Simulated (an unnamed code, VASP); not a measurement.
# Two plane-wave programs on Si16B

```
Si B
1.0
     0.00000    5.43000    5.43000
     5.43000    0.00000    5.43000
     5.43000    5.43000    0.00000
Si B
16 1
Direct
  0.99878 0.00530 0.99801
  0.11555 0.13107 0.12834
  0.99494 0.00109 0.50087
  0.11805 0.12601 0.62541
  0.99919 0.50433 0.00399
  0.12153 0.63092 0.12948
  0.99895 0.49874 0.50383
  0.11539 0.62840 0.63077
  0.48842 0.01182 0.00603
  0.62715 0.13306 0.12055
  0.48952 0.99287 0.49178
  0.61910 0.11848 0.62056
  0.49651 0.50678 0.00577
  0.62734 0.62873 0.12829
  0.48876 0.50434 0.51223
  0.62715 0.62140 0.63172
  0.45174 0.83096 0.33387
```

Alike in both runs: functional LDA; k mesh 2 × 2 × 2; occupations fermi-dirac, width 0.02 eV; collinear spin.

The unnamed code relaxed the structure, and its values are those at the end. VASP's run is a single point on that final structure, the one shown.

|  | VASP | unnamed code |
| --- | --- | --- |
| version | VASP 6.6.1 | unnamed code |
| potentials or method | VASP PAW LDA potentials, release 64 (Si, B) | scalar-relativistic, plane waves, PAW |
| plane-wave cutoff (eV) | 520 | 420 |
| valence electrons in the cell | 67 | 67 |

```csv
,VASP,unnamed code,unnamed code less VASP
rms of the force components (eV/Å),0.007,0.007,0.0000
net moment per atom (μB),0.00,0.00,0.000
```

The unnamed code warns that its potentials were made for another functional, while VASP's fit it. LDA's correlation is that of Perdew and Zunger in VASP and of Perdew and Wang (1992) in the unnamed code. The unnamed code's warnings: filled band counts differ across k points, seeded moment not kept.

The k mesh is coarse, so the values compare programs but aren't converged.

How long it took:

- unnamed code: 149 s of wall time on 2 threads of an Arm Neoverse N1, started by `dft run input.yaml --threads 2 --pin off --max-ram 5120MiB --backend cpu --events-out ev --progress --plain --runs-dir out`.

Each time is that of a single run on a host shared with other jobs, which can slow it. The unnamed code's time covers its whole relaxation, of 14 steps. The unnamed code was a development build.
